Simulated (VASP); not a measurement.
# Ba (Im-3m) in VASP: elastic constants with LDA

Aim: the elastic constants of Ba with LDA.

Program: VASP 6.6.1. These are calculated values, not measurements. Logs are shortened: lines on timing, memory, paths and dates and some standing lists are left out, and cuts for length are marked.

## (1) The cell of the first run

Symmetry: Im-3m, No. 229, cubic system. Conventional cell: a = 5.025 Å, b = 5.025 Å, c = 5.025 Å, α = 90.00°, β = 90.00°, γ = 90.00°. Within 5.7 Å of Ba (site symmetry m-3m) lie 14 Ba at 4.35 to 5.03 Å.

## (2) Elastic constants, LDA

File INCAR:

```
SYSTEM = Ba
PREC = Accurate ; ENCUT = 600
EDIFF = 1E-8 ; ISMEAR = -1
SIGMA = 0.15 ; LREAL = .FALSE.
LASPH = .TRUE. ; NELM = 80
ALGO = Normal ; ISIF = 3
LWAVE = .FALSE. ; LCHARG = .FALSE.
GGA = CA ; IBRION = 6
NFREE = 2 ; POTIM = 0.015
NSW = 1
```

File KPOINTS:

```
Automatic mesh
0
G
  12 12 12
  0 0 0
```

File POSCAR:

```
Ba
1.0
   -2.5125000000      2.5125000000      2.5125000000
    2.5125000000     -2.5125000000      2.5125000000
    2.5125000000      2.5125000000     -2.5125000000
Ba
1
Direct
    0.0000000000      0.0000000000      0.0000000000
```

Potentials or basis: VASP PAW LDA potentials, release 64 (Ba_sv).

The run is started by

```bash
$ cat potpaw_LDA.64/Ba_sv/POTCAR > POTCAR
$ mpirun -np 1 vasp_std > vasp.out
```

OUTCAR:

```text
SYSTEM = Ba
   PREC = Accurate
   ENCUT = 600
   EDIFF = 1E-8
   ISMEAR = -1
   LREAL = .FALSE.
   LASPH = .TRUE.
   NELM = 80
   ISIF = 3
   GGA = CA
   IBRION = 6
   NFREE = 2
   POTIM = 0.015
   NSW = 1

 ion  position               nearest neighbor table
   1  0.000  0.000  0.000-

  LATTYP: Found a body centered cubic cell.
 ALAT       =     5.0250000000

  Lattice vectors:

 A1 = (  -2.5125000000,   2.5125000000,   2.5125000000)
 A2 = (   2.5125000000,  -2.5125000000,   2.5125000000)
 A3 = (   2.5125000000,   2.5125000000,  -2.5125000000)

Analysis of symmetry for initial positions (statically):
=====================================================================
 Subroutine PRICEL returns:
 Original cell was already a primitive cell.

 Routine SETGRP: Setting up the symmetry group for a
 body centered cubic supercell.

 Subroutine GETGRP returns: Found 48 space group operations
 (whereof 48 operations were pure point group operations)
 out of a pool of 48 trial point group operations.

The static configuration has the point symmetry O_h .

Analysis of symmetry for dynamics (positions and initial velocities):
=====================================================================
 Subroutine PRICEL returns:
 Original cell was already a primitive cell.

 Routine SETGRP: Setting up the symmetry group for a
 body centered cubic supercell.

 Subroutine GETGRP returns: Found 48 space group operations
 (whereof 48 operations were pure point group operations)
 out of a pool of 48 trial point group operations.

The dynamic configuration has the point symmetry O_h .

 Subroutine INISYM returns: Found 48 space group operations
 (whereof 48 operations are pure point group operations),
 and found     1 'primitive' translations

[... 335 lines left out ...]
  band No.  band energies     occupation
      1     -27.4172      2.00000
      2     -12.3837      2.00000
      3     -12.3837      2.00000
      4     -12.3837      2.00000
      5      -1.3437      2.00000
      6       3.1532      0.00002
      7       3.1532      0.00002
      8       3.1532      0.00002
      9       4.5976      0.00000
[... 265 lines left out ...]
 k-point    24 :       0.4167    0.0833    0.0833
  band No.  band energies     occupation
      1     -27.3736      2.00000
      2     -12.8131      2.00000
      3     -12.5532      2.00000
      4     -12.4170      2.00000
      5       0.7722      1.97554
      6       1.9669      0.05461
      7       2.5292      0.00132
      8       4.6562      0.00000
      9       5.1418      0.00000

 [... further k-points ...]

------------------------ aborting loop because EDIFF is reached ----------------------------------------

  FORCE on cell =-STRESS in cart. coord.  units (eV):
  Direction    XX          YY          ZZ          XY          YZ          ZX
  --------------------------------------------------------------------------------------
  -------------------------------------------------------------------------------------
  Total       -0.4903366     -0.4903366     -0.4903366      0.0000000     -0.0000000      0.0000000
  in kB      -12.3830230    -12.3830230    -12.3830230      0.0000000     -0.0000000      0.0000000
  external PRESSURE =     -12.3830230 kB  Pullay stress =       0.0000000 kB
[... 16 lines left out ...]
  FREE ENERGIE OF THE ION-ELECTRON SYSTEM (eV)
  ---------------------------------------------------
  free  energy   TOTEN  =        -2.2589092188 eV

  energy  without entropy=       -2.1464147152  energy(sigma->0) =       -2.20266197

 INTERNAL STRAIN TENSORS FROM STRAINED CELLS
 ============================================

 INTERNAL STRAIN TENSOR FOR ION    1 for displacements in x,y,z  (eV/Angst):
          X           Y           Z          XY          YZ          ZX
  --------------------------------------------------------------------------------
  x     0.00000     0.00000    -0.00000    -0.00000     0.00000     0.00000
  y     0.00000     0.00000    -0.00000    -0.00000     0.00000     0.00000
  z    -0.00000     0.00000    -0.00000    -0.00000    -0.00000    -0.00000

 INTERNAL STRAIN TENSORS FROM DISPLACED ATOMS
 ============================================

 INTERNAL STRAIN TENSOR FOR ION    1 for displacements in x,y,z  (eV/Angst):
          X           Y           Z          XY          YZ          ZX
  --------------------------------------------------------------------------------
  x     0.00000     0.00000     0.00000     0.00000     0.00000     0.00000
  y     0.00000     0.00000     0.00000     0.00000     0.00000     0.00000
  z     0.00000     0.00000     0.00000     0.00000     0.00000     0.00000

 Eigenvectors and eigenvalues of the dynamical matrix
 ----------------------------------------------------

   1 f  =    0.000000 THz     0.000000 2PiTHz    0.000000 cm-1     0.000000 meV
             X         Y         Z           dx          dy          dz
      0.000000  0.000000  0.000000     0.393919   -0.919145    0.000000

   2 f  =    0.000000 THz     0.000000 2PiTHz    0.000000 cm-1     0.000000 meV
             X         Y         Z           dx          dy          dz
      0.000000  0.000000  0.000000    -0.919145   -0.393919    0.000000

   3 f  =    0.000000 THz     0.000000 2PiTHz    0.000000 cm-1     0.000000 meV
             X         Y         Z           dx          dy          dz
      0.000000  0.000000  0.000000     0.000000    0.000000    1.000000

--------------------------------------------------------------------------------------------------------

 ELASTIC MODULI CONTR FROM IONIC RELAXATION (kBar)
 Direction    XX          YY          ZZ          XY          YZ          ZX
 --------------------------------------------------------------------------------
 XX           0.0000      0.0000      0.0000      0.0000      0.0000      0.0000
 YY           0.0000      0.0000      0.0000      0.0000      0.0000      0.0000
 ZZ           0.0000      0.0000      0.0000      0.0000      0.0000      0.0000
 XY           0.0000      0.0000      0.0000      0.0000      0.0000      0.0000
 YZ           0.0000      0.0000      0.0000      0.0000      0.0000      0.0000
 ZX           0.0000      0.0000      0.0000      0.0000      0.0000      0.0000
 --------------------------------------------------------------------------------

 TOTAL ELASTIC MODULI (kBar)
 Direction    XX          YY          ZZ          XY          YZ          ZX
 --------------------------------------------------------------------------------
 XX          94.6998     66.0692     66.0692     -0.0000      0.0000     -0.0000
 YY          66.0692     94.6998     66.0692     -0.0000      0.0000      0.0000
 ZZ          66.0692     66.0692     94.6998      0.0000      0.0000      0.0000
 XY          -0.0000     -0.0000      0.0000     91.5170      0.0000      0.0000
 YZ           0.0000      0.0000      0.0000      0.0000     91.5170      0.0000
 ZX          -0.0000      0.0000      0.0000      0.0000      0.0000     91.5170
 --------------------------------------------------------------------------------
```

OSZICAR:

```text
N       E                     dE             d eps       ncg     rms          rms(c)
DAV:   1     0.627726826301E+02    0.62773E+02   -0.47449E+03  1296   0.104E+03
DAV:   2     0.425892768575E+00   -0.62347E+02   -0.61299E+02  1612   0.154E+02
DAV:   3    -0.218724250472E+01   -0.26131E+01   -0.26008E+01  1580   0.385E+01
[... 161 lines left out ...]
DAV:   3    -0.225890913022E+01    0.23718E-04   -0.63290E-04  1994   0.154E-01    0.615E-03
DAV:   4    -0.225890901433E+01    0.11590E-06   -0.13492E-05  1498   0.303E-02    0.129E-03
DAV:   5    -0.225890918734E+01   -0.17301E-06   -0.11163E-06  2090   0.506E-03    0.224E-04
DAV:   6    -0.225890921819E+01   -0.30848E-07   -0.12436E-08  1231   0.933E-04    0.843E-05
DAV:   7    -0.225890921881E+01   -0.62653E-09   -0.10400E-09   792   0.268E-04
  15 F= -.22589092E+01 E0= -.22026620E+01  d E =-.112495E+00
```

Run time: 9.4 min. Hardware: 1 thread of Intel Xeon 6975P-C (Granite Rapids), shared host; peak memory 0.67 GiB.

What came out:

| Item | Value |
| --- | --- |
| Elastic constants C11, C12, C44 | 8, 5, 9 GPa |
| Voigt bulk modulus | 6 GPa |

Elastic tensor in Voigt notation (GPa, in the Cartesian axes of the cell as first typed):
```
8 5 5 0 0 0
5 8 5 0 0 0
5 5 8 0 0 0
0 0 0 9 0 0
0 0 0 0 9 0
0 0 0 0 0 9
```

Clamped-ion elastic tensor (GPa):
```
8 5 5 0 0 0
5 8 5 0 0 0
5 5 8 0 0 0
0 0 0 9 0 0
0 0 0 0 9 0
0 0 0 0 0 9
```

On the elastic constants: the cell is under a tension of 1.2 GPa (a pressure of −1.2 GPa), the mean of the first three numbers on the first "in kB" line of OUTCAR. That line isn't among those quoted here. VASP's IBRION = 6 tables leave the pressure out of the nine constants of the upper-left block (C11, C12, …, C33). This is a convention, and it matters only for a stressed cell: the moduli and the test of stability need the slopes of stress against strain, which include it. So 1.2 GPa was taken from those nine, and the others, such as C44, are unchanged. That makes C11 8 GPa in place of 9, and the Voigt bulk modulus 6 GPa in place of 8. The table in the OUTCAR excerpt is as VASP printed it.

Caveat: the cell is under stress, which shifts elastic constants; spin-orbit coupling is left out, which moves the levels of the heavy elements.
